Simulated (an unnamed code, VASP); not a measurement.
**GaN: VASP beside the unnamed code**

```
CELL_PARAMETERS angstrom
3.17419 0.00000 0.00000
-1.58709 2.74893 0.00000
0.00000 0.00000 21.34000
ATOMIC_POSITIONS crystal
Ga 0.00000 0.00000 0.64825
N 0.33333 0.66667 0.64882
```

Alike in both runs: task single point; functional r2SCAN; dispersion rVV10; k mesh 12 × 12 × 1; occupations gaussian, width 0.04 eV; no spin polarisation.

```csv
,VASP,unnamed code
version,VASP 6.6.1,unnamed code
potentials or method,"VASP PAW PBE potentials, release 64 (Ga_d, N), cutoff 580 eV","scalar-relativistic, plane waves, PAW"
valence electrons in the cell,18,18
```

The unnamed code gave:

```
gap on the k mesh at the Fermi level (eV) : 2.76
least direct gap on the mesh (eV)         : 2.91
rms of the force components (eV/Å)        : 0.028
```

What did VASP give for the same quantities?

gap on the k mesh at the Fermi level (eV): 2.75; least direct gap on the mesh (eV): 2.90; rms of the force components (eV/Å): 0.028.

VASP's potentials were made for PBE, not for r2SCAN. Atom by atom the forces differ by 0.000 eV/Å (rms over components). The unnamed code's warnings: xc potential rough in thin density.

Cost of the runs:

- unnamed code: 10 s of wall time on 2 threads of an Intel Xeon 6975P-C (Granite Rapids), started by `dft run input.yaml --threads 2 --pin off --max-ram 5120MiB --backend cpu --events-out ev --progress --plain --runs-dir out`.

Each time is that of a single run on a shared host, so it is rough. A run may also have computed things that aren't shown. The unnamed code was a development build. These times show the scale of the cost.
